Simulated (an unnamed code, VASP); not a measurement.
## Two plane-wave programs on TcS2

```
Tc S
1.0
     3.14170   -1.92592    0.00000
     3.14170    1.92592    0.00000
    -0.00309    0.00000    4.43045
Tc S
1 2
Direct
  0.00000 0.00000 0.00000
  0.68790 0.68790 0.28890
  0.31210 0.31210 0.71110
```

Alike in both runs: task single point; functional LDA; k mesh 6 × 6 × 4; occupations gaussian, width 0.05 eV; collinear spin; Hubbard terms Tc d U = 4.0 eV.

```csv
,VASP,unnamed code
version,VASP 6.6.1,unnamed code
potentials or method,"VASP PAW LDA potentials, release 64 (Tc_pv, S)","scalar-relativistic, plane waves, PAW"
plane-wave cutoff (eV),520,600
valence electrons in the cell,25,27
```

The unnamed code gave:

```
gap on the k mesh at the Fermi level (eV)                     : none
pressure (GPa)                                                : -2.3
traceless stress, the component that is largest in VASP (GPa) : -9.63
rms of the force components (eV/Å)                            : 0.729
net moment per atom (μB)                                      : 0.99
size of the moment on the site where the two differ most (μB) : 2.30
```

Problem. What did VASP give for the same quantities?

Solution. gap on the k mesh at the Fermi level (eV): none; pressure (GPa): -4.6; traceless stress, the component that is largest in VASP (GPa): -10.28; rms of the force components (eV/Å): 0.753; net moment per atom (μB): 0.93; size of the moment on the site where the two differ most (μB): 2.77.

LDA's correlation is that of Perdew and Zunger in VASP and of Perdew and Wang (1992) in the unnamed code. Site moments also hang on the region over which each program counts them. The programs project onto different local orbitals, so the same U acts differently, and such runs can settle in different states. Atom by atom the forces differ by 0.079 eV/Å (rms over components). A gap of «none» marks a metal or a gap that the smearing closes. VASP's potentials hold 25 valence electrons a cell and the unnamed code's 27, so a difference there can come from the potentials and not from the codes. The unnamed code's warnings: filled band counts differ across k points.

How long it took:

|  | VASP | unnamed code |
| --- | --- | --- |
| wall time | not given | 6 s |
| run on | 1 core | 2 threads |
| processor | Intel Xeon Platinum 8488C (Sapphire Rapids) | Arm Neoverse V2 |
| launch command | `mpirun -np 1 vasp_std > vasp.out` | `dft run input.yaml --threads 2 --pin off --max-ram 3072MiB --backend cpu --events-out ev --progress --plain --runs-dir out` |

Each run was timed once on a shared host, so it is rough. A time includes anything else that the run computed. The unnamed code was a development build.
